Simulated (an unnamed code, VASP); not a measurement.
**Two plane-wave programs on ScSiTe3**

File INCAR:

```
SYSTEM = ScSiTe3
PREC     = Accurate       ! precision mode
ENCUT    = 600            ! plane-wave cutoff, eV
EDIFF    = 1E-7           ! SCF threshold, eV
ISMEAR   = 0              ! smearing method
SIGMA    = 0.1            ! smearing width, eV
LREAL    = .FALSE.        ! projectors in reciprocal space
LASPH    = .TRUE.         ! aspherical terms in the spheres
NELM     = 80             ! most SCF steps
ALGO     = Normal         ! electronic algorithm
ISIF     = 3              ! what is computed and relaxed
LWAVE    = .FALSE.        ! write WAVECAR
LCHARG   = .FALSE.        ! write CHGCAR
GGA      = PE             ! functional
IBRION   = 2              ! ionic algorithm
NSW      = 90             ! ionic steps
EDIFFG   = -0.04          ! ionic threshold
```

File KPOINTS:

```
regular mesh
0
G
  4 4 4
  0 0 0
```

File POSCAR:

```
ScSiTe3
1.0
    4.6929262700      0.0000000000      0.0000000000
    0.0000000000      4.6929262700      0.0000000000
    0.0000000000      0.0000000000      6.1785786800
Sc Si Te
1 1 3
Direct
    0.5000000000      0.5000000000      0.6952151100
    0.0000000000      0.0000000000      0.9733234000
    0.5000000000      0.0000000000      0.1952777100
    0.0000000000      0.5000000000      0.1952777100
    0.0000000000      0.0000000000      0.5491080900
```

Input for the unnamed code:

```yaml
crystal:
  lattice:
    - [4.69292627, 0.0, 0.0]
    - [0.0, 4.69292627, 0.0]
    - [0.0, 0.0, 6.17857868]
  atoms:
    - { symbol: Sc, position: [0.5, 0.5, 0.69521511] }
    - { symbol: Si, position: [0.0, 0.0, 0.9733234] }
    - { symbol: Te, position: [0.5, 0.0, 0.19527771] }
    - { symbol: Te, position: [0.0, 0.5, 0.19527771] }
    - { symbol: Te, position: [0.0, 0.0, 0.54910809] }
basis:
  ecutwfc: 420
kpoints:
  mp_grid: { grid: [4, 4, 4] }
hamiltonian:
  xc: pbe
scf:
  occupations: { method: gaussian, width: 0.1 }
  lower_state_search: "off"
output:
  forces: true
  stress: true
  eigenvalues: true
relax:
  adjacent_minimum: "off"
  f_tol: 0.04
  max_steps: 70
  cell: { stress_tol: 0.4 }
```

Change from the starting cell: species swapped into the LaSiPt3 type (P4mm, No. 99).

Alike in both runs: task relaxation of cell and atoms; functional PBE; k mesh 4 × 4 × 4; occupations gaussian, width 0.1 eV; no spin polarisation.

```csv
,VASP,unnamed code
version,VASP 6.6.1,unnamed code
potentials or method,"VASP PAW PBE potentials, release 64 (Sc_sv, Si, Te), cutoff 600 eV","scalar-relativistic, plane waves, PAW"
valence electrons in the cell,33,63
```

The unnamed code gave:

- gap on the k mesh at the Fermi level, each at its own relaxed structure (eV): none
- relaxed volume (Å³/atom): 35.38
- relaxed cell length with the largest relative difference (Å): 6.839

Question: Estimate VASP's values.

Answer: gap on the k mesh at the Fermi level, each at its own relaxed structure (eV): none; relaxed volume (Å³/atom): 32.73; relaxed cell length with the largest relative difference (Å): 6.448.

A gap of «none» marks a metal or a gap that the smearing closes. One of these differences is far larger than is usual between the two programs; its cause wasn't traced. VASP's potentials hold 33 valence electrons a cell and the unnamed code's 63, so a difference there can come from the potentials and not from the codes.

Spin-orbit coupling is off throughout. Noted on VASP's run: the volume moved by over 15 %.

How long it took:

- unnamed code: 98 s of wall time on 1 thread of an Arm Neoverse V2, started by `dft run input.yaml --threads 1 --pin off --max-ram 2560MiB --backend cpu --events-out ev --progress --plain --runs-dir out`.

Each time is that of a single run on a host shared with other jobs, which can slow it. The unnamed code's time covers its whole relaxation, of 13 steps. The unnamed code was a development build. These times show the scale of the cost.
